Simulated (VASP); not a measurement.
# WAuC2 (R-3m) in VASP: single point with PBE

Aim: the single point of WAuC2 with PBE.

All numbers are computed with VASP 6.6.1; they aren't measurements. Logs are shortened: lines on timing, memory, paths and dates and some standing lists are left out, and cuts for length are marked.

**1. The cell of the first run**

Symmetry: R-3m, No. 166, trigonal system. Conventional cell: a = 2.804 Å, b = 2.804 Å, c = 14.970 Å, α = 90.00°, β = 90.00°, γ = 120.00°. Au (site symmetry -3m) has 6 C at 2.28 Å and 6 Au at 2.80 Å and 6 W at 2.97 Å within 3.0 Å. Within 2.5 Å of W (site symmetry -3m) lie 6 C at 1.85 Å. C (site symmetry 3m) has 3 W at 1.85 Å and 3 Au at 2.28 Å and 3 C at 2.40 Å within 2.5 Å.

**2. Single point, PBE (Ta replaced by Au, lengths x 0.958, strained)**

The input, INCAR:

```
PREC = Accurate ; ENCUT = 520
EDIFF = 1E-6 ; ISMEAR = 0
SIGMA = 0.1 ; LREAL = False
LASPH = True ; NELM = 60
ALGO = Normal ; ISIF = 2
LWAVE = False ; LCHARG = True
GGA = PE ; LELF = True
LVHAR = True ; NBANDS = 24
```

The input, KPOINTS:

```
Automatic mesh
0
Gamma
  18 18 18
```

The input, POSCAR:

```
WAuC2
1.0
    1.4019426062      0.8094119410      4.9899441632
   -1.4019426062      0.8094119410      4.9899441632
    0.0000000000     -1.6188238822      4.9899441632
Au W C
1 1 2
Direct
    0.5000000000      0.5000000000      0.5000000000
    0.0000000000      0.0000000000      0.0000000000
    0.7259662716      0.7259662716      0.7259662716
    0.2740337284      0.2740337284      0.2740337284
```

Potentials or basis: VASP PAW PBE potentials, release 64 (Au, W_sv, C).

Run with:

```bash
$ cat potpaw_PBE.64/Au/POTCAR potpaw_PBE.64/W_sv/POTCAR potpaw_PBE.64/C/POTCAR > POTCAR
$ mpirun -np 1 vasp_std > vasp.out
```

OUTCAR:

```text
PREC = Accurate
   ENCUT = 520
   EDIFF = 1E-6
   ISMEAR = 0
   LREAL = False
   LASPH = True
   NELM = 60
   ISIF = 2
   GGA = PE

 ion  position               nearest neighbor table
   1  0.500  0.500  0.500-   4 2.28   4 2.28   3 2.28   3 2.28   4 2.28   3 2.28   2 2.97   2 2.97
                             2 2.97   2 2.97   2 2.97   2 2.97
   2  0.000  0.000  0.000-   3 1.85   3 1.85   4 1.85   4 1.85   3 1.85   4 1.85   1 2.97   1 2.97
                             1 2.97   1 2.97   1 2.97   1 2.97
   3  0.726  0.726  0.726-   2 1.85   2 1.85   2 1.85   1 2.28   1 2.28   1 2.28
   4  0.274  0.274  0.274-   2 1.85   2 1.85   2 1.85   1 2.28   1 2.28   1 2.28

  LATTYP: Found a trigonal (rhomboedric) cell.
 ALAT       =     5.2459635448
 COS(alpha) =     0.8571632605

  Lattice vectors:

 A1 = (   1.4019426062,   0.8094119410,   4.9899441632)
 A2 = (  -1.4019426062,   0.8094119410,   4.9899441632)
 A3 = (   0.0000000000,  -1.6188238822,   4.9899441632)

Analysis of symmetry for initial positions (statically):
=====================================================================
 Subroutine PRICEL returns:
 Original cell was already a primitive cell.

 Routine SETGRP: Setting up the symmetry group for a
 trigonal (rhombohedral) supercell.

 Subroutine GETGRP returns: Found 12 space group operations
 (whereof 12 operations were pure point group operations)
 out of a pool of 12 trial point group operations.

The static configuration has the point symmetry D_3d.

Analysis of symmetry for dynamics (positions and initial velocities):
=====================================================================
 Subroutine PRICEL returns:
 Original cell was already a primitive cell.

 Routine SETGRP: Setting up the symmetry group for a
 trigonal (rhombohedral) supercell.

 Subroutine GETGRP returns: Found 12 space group operations
 (whereof 12 operations were pure point group operations)
 out of a pool of 12 trial point group operations.

The dynamic configuration has the point symmetry D_3d.

 Subroutine INISYM returns: Found 12 space group operations
 (whereof 12 operations are pure point group operations),
 and found     1 'primitive' translations

----------------------------------------------------------------------------------------

                                     Primitive cell

[... 91 lines left out ...]
   LASPH  =      T    aspherical Exc in radial PAW
   ENCUT  =  520.0 eV  38.22 Ry    6.18 a.u.   9.75  9.75  9.75*2*pi/ulx,y,z
   NELM   =     60;   NELMIN=  2; NELMDL= -5     # of ELM steps
   EDIFF  = 0.1E-05   stopping-criterion for ELM
   LREAL  =      F    real-space projection
   EDIFFG = 0.1E-04   stopping-criterion for IOM
   NSW    =      0    number of steps for IOM
   IBRION =     -1    ionic relax: 0-MD 1-quasi-New 2-CG
   NFREE  =      0    steps in history (QN), initial steepest desc. (CG)
   ISIF   =      2    stress and relaxation
   ISYM   =      2    0-nonsym 1-usesym 2-fastsym
   POTIM  = 0.5000    time-step for ionic-motion
   TEBEG  =    0.0;   TEEND  =   0.0 temperature during run
   PSTRESS=    0.0 pullay stress
   NELECT =      33.0000    total number of electrons
   NUPDOWN=      -1.0000    fix difference up-down
   EMIN   =  10.00;   EMAX   =-10.00  energy-range for DOS
   EFERMI =   0.00;   METHOD = LEGACY
   ISMEAR =     0;   SIGMA  =   0.10  broadening in eV -4-tet -1-fermi 0-gaus
   EFERMI_NEDOS =   21; number of points for ismear=-14 and -15
   IALGO  =     38    algorithm
   IMIX   =      4    mixing-type and parameters
     AMIX     =   0.40;   BMIX     =  1.00
     AMIX_MAG =   1.60;   BMIX_MAG =  1.00
  volume/ion in A,a.u.               =       8.49        57.32
  Fermi-wavevector in a.u.,A,eV,Ry     =   1.621302  3.063816 35.764543  2.628620
  Thomas-Fermi vector in A             =   2.715100
   LORBIT       =      0    0 simple, 1 ext, 2 COOP (PROOUT), +10 PAW based schemes
   GGA     = PE    functional components
   LHFCALC =     F    Hartree Fock is set to
   AEXX    =    0.0000 exact exchange contribution
   IVDW    =     0    specifies the selected vdW correction
   LEPSILON=     F    determine dielectric tensor
   LRPA    =     F    only Hartree local field effects (RPA)
 non-spin polarized calculation
 Gauss-broadening in eV      SIGMA  =   0.10
  energy-cutoff  :      520.00
  volume of cell :       33.97
 maximum number of plane-waves:       932
   NGX = 19   NGY = 19   NGZ = 19

 number of electron      33.0000001 magnetization

 Free energy of the ion-electron system (eV)
  ---------------------------------------------------
  ext. energy  EPLUGINS =         0.00000000
  ---------------------------------------------------
  free energy    TOTEN  =       -21.36031165 eV

  energy without entropy =      -21.35241214  energy(sigma->0) =      -21.35636189

 E-fermi :  15.6153     XC(G=0): -14.7289

 val. band max:       15.6146759841   @ k =  -0.2778   0.3889   0.1667
 cond. band min:      15.6177230606   @ k =  -0.4444   0.1111  -0.0000
 fundamental gap:      0.0030470766
 Fermi energy:        15.6153297289

 k-point     1 :       0.0000    0.0000    0.0000
  band No.  band energies     occupation
      1     -59.0353      2.00000
      2     -23.8291      2.00000
      3     -23.3317      2.00000
      4     -23.3317      2.00000
      5      -2.3821      2.00000
      6       2.9998      2.00000
[... 637 lines left out ...]
     23      25.0319      0.00000
     24      27.6039      0.00000

 [... further k-points ...]

------------------------ aborting loop because EDIFF is reached ----------------------------------------

  FORCE on cell =-STRESS in cart. coord.  units (eV):
  Direction    XX          YY          ZZ          XY          YZ          ZX
  --------------------------------------------------------------------------------------
  -------------------------------------------------------------------------------------
  Total       47.5246547     47.5246547     38.5739954      0.0000000     -0.0000000      0.0000000
  in kB     2241.2111525   2241.2111524   1819.1077697      0.0000000     -0.0000000      0.0000000
  external PRESSURE =    2100.5100249 kB  Pullay stress =       0.0000000 kB

 VOLUME and BASIS-vectors are now :
 -----------------------------------------------------------------------------
  energy-cutoff  :      520.00
  volume of cell :       33.97
      direct lattice vectors                 reciprocal lattice vectors
     1.401942606  0.809411941  4.989944163     0.356647981  0.205910808  0.066801015
    -1.401942606  0.809411941  4.989944163    -0.356647981  0.205910808  0.066801015
     0.000000000 -1.618823882  4.989944163     0.000000000 -0.411821616  0.066801015

 POSITION                                       TOTAL-FORCE (eV/Angst)
 -----------------------------------------------------------------------------------
      0.00000     -0.00000      7.48492        -0.000000     -0.000000     -0.000000
      0.00000      0.00000      0.00000         0.000000     -0.000000     -0.000000
      0.00000     -0.00000     10.86759         0.000000     -0.000000      9.681239
      0.00000     -0.00000      4.10224         0.000000      0.000000     -9.681239
 -----------------------------------------------------------------------------------
    total drift:                               -0.000000      0.000000     -0.000000

  FREE ENERGIE OF THE ION-ELECTRON SYSTEM (eV)
  ---------------------------------------------------
  free  energy   TOTEN  =       -21.3603116513 eV

  energy  without entropy=      -21.3524121370  energy(sigma->0) =      -21.35636189
```

OSZICAR:

```text
N       E                     dE             d eps       ncg     rms          rms(c)
DAV:   1     0.268225121436E+03    0.26823E+03   -0.16657E+04 27848   0.149E+03
DAV:   2    -0.185170166320E+02   -0.28674E+03   -0.27148E+03 31952   0.411E+02
DAV:   3    -0.305558649165E+02   -0.12039E+02   -0.11822E+02 32904   0.818E+01
DAV:   4    -0.306645187950E+02   -0.10865E+00   -0.10859E+00 31928   0.835E+00
DAV:   5    -0.306654045824E+02   -0.88579E-03   -0.88577E-03 33496   0.758E-01    0.743E+01
DAV:   6    -0.225680955070E+02    0.80973E+01   -0.29980E+01 36040   0.570E+01    0.468E+01
DAV:   7    -0.215364575667E+02    0.10316E+01   -0.98574E+00 31832   0.347E+01    0.152E+01
DAV:   8    -0.213891923015E+02    0.14727E+00   -0.11416E+00 31408   0.951E+00    0.725E+00
DAV:   9    -0.213670553318E+02    0.22137E-01   -0.74684E-02 32208   0.235E+00    0.805E-01
DAV:  10    -0.213606105931E+02    0.64447E-02   -0.18726E-02 32920   0.165E+00    0.360E-01
DAV:  11    -0.213603181583E+02    0.29243E-03   -0.20132E-03 32464   0.356E-01    0.114E-01
DAV:  12    -0.213603112271E+02    0.69312E-05   -0.19543E-04 31992   0.113E-01    0.641E-02
DAV:  13    -0.213603116513E+02   -0.42416E-06   -0.68625E-06 32520   0.234E-02
   1 F= -.21360312E+02 E0= -.21356362E+02  d E =-.789951E-02
```

Wall time 9.6 min (1 thread of Intel Xeon Platinum 8488C (Sapphire Rapids), shared host); peak memory 0.64 GiB.

Results:

```
Free energy            : -21.3603 eV
Pressure               : 210.1 GPa
Largest force          : 9.681 eV/Å
Band gap on the k mesh : zero (an odd number of electrons rules out a gap without spin polarisation)
```

Forces on the atoms (eV/Å):
```
Au   0.000  0.000  0.000
W    0.000  0.000  0.000
C    0.000  0.000  9.681
C    0.000  0.000 -9.681
```

Caveat: the cell differs from its parent crystal (Ta replaced by Au, lengths x 0.958, strained); the stress differs along the axes, from 182 to 224 GPa; spin-orbit coupling is left out, which moves the levels of the heavy elements; an odd number of electrons without spin polarisation forces a metal; a magnetic or distorted state may lie lower.
